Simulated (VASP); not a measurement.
Input of a VASP 6.6.1 run:

INCAR

```
  ALGO = Normal
  EDIFF = 1E-6
  ENCUT = 500
  GGA_COMPAT = F
  ISIF = 2
  ISMEAR = 0
  ISPIN = 2
  LASPH = T
  LCHARG = F
  LMAXMIX = 4
  LORBIT = 11
  LREAL = F
  LWAVE = F
  MAGMOM = 4.45 -4.45 0 0
  NBANDS = 31
  NELM = 200
  PREC = Accurate
  SIGMA = 0.1
```

File KPOINTS:

```
k-points
0
Gamma
  6 6 4
```

POSCAR

```
MnS
1.0
    0.0000000000      2.4225344756     -2.4225344756
    0.0000000000      2.4225344756      2.4225344756
    4.8786089539      0.0000000000      0.0000000000
Mn S
2 2
Direct
    0.0000000000      0.0000000000      0.0000000000
    0.5000000000      0.5000000000      0.5000000000
    0.0000000000      1.0000000000      0.5000000000
    0.5000000000      1.5000000000      1.0000000000
```

Potentials or basis: VASP PAW LDA potentials, release 64 (Mn_pv, S).

Command:

```sh
$ cat potpaw_LDA.64/Mn_pv/POTCAR potpaw_LDA.64/S/POTCAR > POTCAR
$ mpirun -np 1 vasp_std > vasp.out
```

Task: Estimate the band gap on the k mesh.

Result: Zero (filled and empty bands overlap).

Task: What does it give for the pressure?

Result: -1.3 GPa.

Task: What does it give for the net moment?

Result: 0.00 μB per cell.

Task: What does it give for the site moments?

Result: Mn +3.48, -3.48; S -0.04, +0.04 μB.

Stress tensor (GPa, compression positive):
```
-1.21  0.00  0.00
 0.00 -1.36  0.00
 0.00  0.00 -1.36
```

Caveat: the antiferromagnetic order is the one typed at the start, and another may lie lower; semilocal functionals often make such compounds metallic where correlation or magnetic order opens a gap, which also shifts bond lengths. With open d or f shells a metallic result of LDA can be an artefact of self-interaction; +U or a hybrid may open a gap.

Time and hardware: the LDA single point behind this (4 atoms in its input) took 81 s of wall time on one MPI rank of Intel Xeon 8481C. The host was shared, so the time is rough.
